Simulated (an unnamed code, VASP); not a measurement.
One calculation of Lu, two programs

Contents of INCAR:

```
  PREC = Accurate
  ENCUT = 520
  EDIFF = 1E-8
  ISMEAR = -1
  SIGMA = 0.03
  LREAL = F
  LASPH = T
  NELM = 60
  ALGO = Normal
  ISIF = 2
  LWAVE = F
  LCHARG = F
  GGA = PS
  LEFG = T
  NBANDS = 32
```

KPOINTS

```
regular mesh
0
Gamma
  13 13 8
```

File POSCAR:

```
Lu
1.0
    3.5098988894      0.0000000000      0.0000000000
   -1.7549494447      3.0396616030      0.0000000000
    0.0000000000      0.0000000000      5.5666000000
Lu
2
Direct
    0.3333333333      0.6666666667      0.2500000000
    0.6666666667      0.3333333333      0.7500000000
```

Input for the unnamed code:

```yaml
crystal:
  lattice:
    - [3.5098988894, 0.0, 0.0]
    - [-1.7549494447, 3.039661603, 0.0]
    - [0.0, 0.0, 5.5666]
  atoms:
    - { symbol: Lu, position: [0.3333333333, 0.6666666667, 0.25] }
    - { symbol: Lu, position: [0.6666666667, 0.3333333333, 0.75] }
kpoints:
  mp_grid: { grid: [13, 13, 8] }
  band_path:
    path:
      - [0.0, 0.0, 0.0]
      - [0.5, 0.0, 0.0]
      - [0.3333333333, 0.3333333333, 0.0]
      - [0.0, 0.0, 0.0]
      - [0.0, 0.0, 0.5]
      - [0.5, 0.0, 0.5]
      - [0.3333333333, 0.3333333333, 0.5]
      - [0.0, 0.0, 0.5]
      - [0.5, 0.0, 0.5]
    npoints: 14
scf:
  occupations: { method: fermi_dirac, width: 0.03 }
hamiltonian:
  xc: pbesol
  pseudopotentials: { kind: paw }
output:
  forces: true
  stress: true
  eigenvalues: true
  efg: { contact_densities: true }
  populations: true
  bader: true
  dos: { projected: true, de: 0.2, e_range: [-14, 8] }
  write_density: true
  write_potential: true
  elf: true
  volumetric_format: npy
```

Alike in both runs: task electric field gradients; functional PBEsol; k mesh 13 × 13 × 8; occupations fermi-dirac, width 0.03 eV; no spin polarisation.

|  | VASP | unnamed code |
| --- | --- | --- |
| version | VASP 6.6.1 | unnamed code |
| potentials or method | VASP PAW PBE potentials, release 64 (Lu) | PAW with the unnamed code's default frozen-core files, scalar-relativistic |
| plane-wave cutoff (eV) | 520 | 420 |
| valence electrons in the cell | 50 | 50 |

```csv
,VASP,unnamed code,unnamed code less VASP
pressure (GPa),-3.3,-3.4,-0.11
"traceless stress, the component that is largest in VASP (GPa)",-0.80,-0.80,-0.001
size of Vzz on the site where it differs most (V/Å²),54.1,46.4,-7.74
```

VASP's potentials were made for PBE, not for PBEsol. The functional is the same, so the differences come from potentials, cutoffs and numerics.

Neither program's run includes spin-orbit coupling.

Cost of the runs:

- unnamed code: 31 s of wall time on 1 thread of an Arm Neoverse V1, started by `dft run input.yaml --threads 1 --pin off --max-ram 3072MiB --backend cpu --events-out ev --progress --plain --runs-dir out`.

Each run was timed once on a shared host, so it is rough. A run may also have computed things that aren't shown. The unnamed code was a development build. These times show the scale of the cost.
